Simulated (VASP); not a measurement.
## Fe2O5 (cubic X2O5 type): single point with PBE

Fe2O5 (cubic X2O5 type):

```
Fe O
1.0
     4.90937    0.00000    0.00000
     0.00000    4.90937    0.00000
     0.00000    0.00000    4.90937
Fe O
4 10
Direct
  0.00000 0.00000 0.00000
  0.50000 0.50000 0.00000
  0.50000 0.00000 0.50000
  0.00000 0.50000 0.50000
  0.50000 0.00000 0.00000
  0.00000 0.50000 0.00000
  0.00000 0.00000 0.50000
  0.50000 0.50000 0.50000
  0.75000 0.75000 0.25000
  0.75000 0.25000 0.75000
  0.25000 0.75000 0.75000
  0.75000 0.25000 0.25000
  0.25000 0.75000 0.25000
  0.25000 0.25000 0.75000
```

* Program: VASP 6.6.1
* Task: single point
* Functional: PBE
* Potentials or basis: VASP PAW PBE potentials, release 64 (Fe, O)
* Cutoff: 520 eV
* k mesh: 11 × 11 × 11
* Occupations: fermi-dirac, width 0.0612256 eV
* Spin: no spin polarisation
* Dipole correction: no
* Further INCAR settings: ALGO = Normal; EDIFF = 1e-07; NBANDS = 59

```yaml
Pressure: -3.8 GPa
Band_gap_on_the_k_mesh: zero (bands 46 and 47 overlap by 0.69 eV)
```

Levels at points of the mesh, in eV from the Fermi level:
```tsv
k point	band 45	band 46	band 47	band 48	band 49	band 50
(0.00, 0.00, 0.00)	-0.24	-0.16	-0.16	-0.16	0.14	0.14
```

It took 6 min on 1 thread of Intel(R) Xeon(R) 6975P-C (Granite Rapids), on a shared host, peak memory 0.41 GiB.

Caveat: the cell stands under tension; the run has no spin polarisation; semilocal functionals often make such compounds metallic where correlation or magnetic order opens a gap, which also shifts bond lengths. Spin polarisation is off, so any magnetic state and its effect on volume and gap are missing.
